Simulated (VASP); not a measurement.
Set up this calculation in VASP 6.6.1, as the native input.

| Property | Result |
| --- | --- |
| Task | single point |
| Functional | LDA |
| Potentials or basis | VASP PAW LDA potentials, release 64 (S, Mo_sv, Se, W_sv) |
| Cutoff | 400 eV |
| k mesh | 12 × 12 × 1 |
| Occupations | gaussian, width 0.04 eV |
| Spin | no spin polarisation |
| Dipole correction | yes |
| Further INCAR settings | ALGO = Normal; EDIFF = 1e-06; NBANDS = 35; NELMDL = -8 |

The structure of MoWSe2S2 (an interface model) lies in POSCAR:

```
MoWSe2S2
1.0
    3.1834688577      0.0000000000      0.0000000000
   -1.5917344288      2.7569649029      0.0000000000
    0.0000000000      0.0000000000     24.4000000000
S Mo Se W
2 1 2 1
Direct
    0.6666666667      0.3333333333      0.3044893620
    0.0000000000      0.0000000000      0.5640433543
    0.3333333333      0.6666666667      0.3667154742
    0.6666666667      0.3333333333      0.4359739809
    0.0000000000      0.0000000000      0.6963503029
    0.3333333333      0.6666666667      0.6266898207
```

The input as run:

INCAR

```
PREC = Accurate
ENCUT = 400
EDIFF = 1E-6
ISMEAR = 0
SIGMA = 0.04
LREAL = False
LASPH = True
NELM = 120
ALGO = Normal
ISIF = 2
LWAVE = False
LCHARG = False
LDIPOL = True
IDIPOL = 3
DIPOL = 0.5 0.5 0.499
GGA = CA
NBANDS = 35
GGA_COMPAT = False
NELMDL = -8
```

KPOINTS

```
Automatic mesh
0
Gamma
  12 12 1
```

Potentials or basis: VASP PAW LDA potentials, release 64 (S, Mo_sv, Se, W_sv).

The run is started by

```sh
$ cat potpaw_LDA.64/S/POTCAR potpaw_LDA.64/Mo_sv/POTCAR potpaw_LDA.64/Se/POTCAR potpaw_LDA.64/W_sv/POTCAR > POTCAR
$ mpirun -np 1 vasp_std > vasp.out
```

It gave:

- Largest force: 0.106 eV/Å
- Band gap on the k mesh: 1.20 eV (least direct gap 1.50 eV)

Caveat: spin-orbit coupling is left out, which moves the levels of the heavy elements.

Wall time 3.7 min on 1 thread of Intel Xeon 8481C, on a shared host, peak memory 0.3 GiB.
